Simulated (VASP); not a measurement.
Runs of VASP 6.6.1 on SiO2. The structure is that of space group I-42d (No. 122), or close to it. The cells are those of the table. 

| cell | gap on the mesh (eV) | pressure (GPa) | largest force (eV/Å) |
| --- | --- | --- | --- |
| a = 5.163 Å, angles 124.7, 124.7, 82.0°, 6 atoms | (c) | -0.5 | 0.10 |
| a = 5.023 Å, angles 120.1, 120.1, 89.8°, 6 atoms | (b) | 0.0 | 0.05 |
| a = 4.990 Å, angles 118.7, 118.7, 92.2°, 6 atoms | 6.53 | -0.5 | 0.11 |
| a = 5.280 Å, angles 127.7, 127.7, 77.1°, 6 atoms | (a) | -2.3 | 0.20 |
| a = 4.939 Å, angles 116.2, 116.2, 96.8°, 6 atoms | 6.37 | -2.2 | 0.26 |

Alike in all rows: task single point; level r2SCAN; potentials or basis VASP PAW PBE potentials, release 64 (Si, O); no spin polarisation; k mesh 8 × 8 × 8; cutoff (eV) 520; smearing gaussian 0.05 eV.

Estimate the missing entries.

(a) 5.99; (b) 6.56; (c) 6.38.

Caveats: the PAW data sets were made with another functional, which shifts forces and pressure a little; the stress differs along the axes, from -5 to 2 GPa (at least some runs); the stress differs along the axes, from -12 to 3 GPa (at least some runs); the stress differs along the axes, from -5 to 3 GPa (at least some runs).

A k mesh can miss the band edges.

Time and hardware: 5 timed runs behind this (r2SCAN single point; inputs of 6 atoms) took 4.5 to 7.1 min of wall time each (median 5.3 min), on one MPI rank of AMD EPYC 9R45 (Zen 5). Launch command: `mpirun -np 1 vasp_std > vasp.out`. The hosts were shared, so the times are rough.
